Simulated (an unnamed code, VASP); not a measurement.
## GaP in VASP and in the unnamed code

The input INCAR:

```
SYSTEM = GaP
PREC = Accurate
ENCUT = 500
EDIFF = 1E-6
ISMEAR = 0
SIGMA = 0.02
LREAL = .FALSE.
LASPH = .TRUE.
NELM = 120
ALGO = Normal
ISIF = 2
LWAVE = .FALSE.
LCHARG = .FALSE.
NBANDS = 16
GGA_COMPAT = .FALSE.
```

Contents of KPOINTS:

```
Automatic mesh
0
G
  10 10 10
  0 0 0
```

Contents of POSCAR:

```
GaP
1.0
    0.0000000000      2.6957342113      2.6957342113
    2.6957342113      0.0000000000      2.6957342113
    2.6957342113      2.6957342113      0.0000000000
Ga P
1 1
Direct
    0.0000000000      0.0000000000      0.0000000000
    0.2500000000      0.2500000000      0.2500000000
```

Input for the unnamed code:

```yaml
crystal:
  lattice:
    - [0.0, 2.6957342113, 2.6957342113]
    - [2.6957342113, 0.0, 2.6957342113]
    - [2.6957342113, 2.6957342113, 0.0]
  atoms:
    - { symbol: Ga, position: [0.0, 0.0, 0.0] }
    - { symbol: P, position: [0.25, 0.25, 0.25] }
basis:
  ecutwfc: 420
kpoints:
  mp_grid: { grid: [10, 10, 10] }
  band_path:
    path:
      - [[0.0, 0.0, 0.0], [-0.5, -0.5, 0.0], [-0.375, -0.375, 0.25]]
      - [[-0.375, 0.0, 0.375], [0.0, 0.0, 0.0], [0.0, 0.0, 0.5], [-0.5, -0.25, 0.25], [-0.5, -0.5, 0.0]]
    npoints: 10
hamiltonian:
  xc: lda
  pseudopotentials: { kind: paw, paw: { folder: soft_1 } }
scf:
  occupations: { method: gaussian, width: 0.02 }
  n_extra_bands: 7
output:
  forces: true
  stress: true
  eigenvalues: true
```

Alike in both runs: task single point; functional LDA; k mesh 10 × 10 × 10; occupations gaussian, width 0.02 eV; no spin polarisation.

|  | VASP | unnamed code |
| --- | --- | --- |
| version | VASP 6.6.1 | unnamed code |
| potentials or method | VASP PAW LDA potentials, release 64 (Ga_d, P), cutoff 500 eV | scalar-relativistic, plane waves, PAW |
| valence electrons in the cell | 18 | 18 |

|  | VASP | unnamed code | unnamed code less VASP |
| --- | --- | --- | --- |
| gap on the k mesh at the Fermi level (eV) | 1.40 | 1.40 | -0.001 |
| least direct gap on the mesh (eV) | 1.91 | 1.88 | -0.029 |
| pressure (GPa) | 0.1 | 0.0 | -0.07 |

LDA's correlation is that of Perdew and Zunger in VASP and of Perdew and Wang (1992) in the unnamed code.

Cost of the runs:

|  | VASP | unnamed code |
| --- | --- | --- |
| wall time | not given | 1.7 s |
| run on | 1 core | 4 threads |
| processor | Intel Xeon 6975P-C | Arm Neoverse V1 |
| launch command | `mpirun -np 1 vasp_std > vasp.out` | `dft run input.yaml --threads 4 --pin off --max-ram 10240MiB --backend cpu --events-out ev --progress --plain --runs-dir out` |

Each run was timed once on a shared host, so it is rough. A time includes anything else that the run computed. The unnamed code was a development build. These times show the scale of the cost.
